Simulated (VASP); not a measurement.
A run of VASP 6.6.1 is set up as follows.

The input INCAR:

```
ALGO     = Normal         # electronic algorithm
EDIFF    = 1E-6           # SCF threshold, eV
ENCUT    = 520            # plane-wave cutoff, eV
ISIF     = 2              # what is computed and relaxed
ISMEAR   = -1             # smearing method
LASPH    = T              # aspherical terms in the spheres
LCHARG   = F              # write CHGCAR
LREAL    = F              # projectors in reciprocal space
LWAVE    = F              # write WAVECAR
NBANDS   = 30             # bands
NELM     = 100            # most SCF steps
PREC     = Accurate       # precision mode
SIGMA    = 0.1            # smearing width, eV
```

The input KPOINTS:

```
k-points
0
Gamma
  6 6 6
```

Contents of POSCAR:

```
Ta
1.0
    4.1428003076      0.0000000000      0.0000000000
    0.0000000000      4.1428003076      0.0000000000
    0.0000000000      0.0000000000      4.1428003076
Ta
4
Direct
    0.0000000000      0.0000000000      0.0000000000
    0.0000000000      0.5000000000      0.5000000000
    0.5000000000      0.0000000000      0.5000000000
    0.5000000000      0.5000000000      0.0000000000
```

Potentials or basis: VASP PAW LDA potentials, release 64 (Ta_pv).

Launch:

```bash
$ cat potpaw_LDA.64/Ta_pv/POTCAR > POTCAR
$ mpirun -np 1 vasp_std > vasp.out
```

(1) Predict the band gap on the k mesh.

(2) Predict the pressure.

Results:

(1) zero (bands 22 and 23 overlap by 1.84 eV).

(2) 0.8 GPa.

Caveat: spin-orbit coupling is left out, which moves the levels of the heavy elements.

Timing: the LDA single point behind this (4 atoms in its input) took 14 s on one MPI rank of Intel Xeon 6975P-C (Granite Rapids). The host was shared with other jobs.
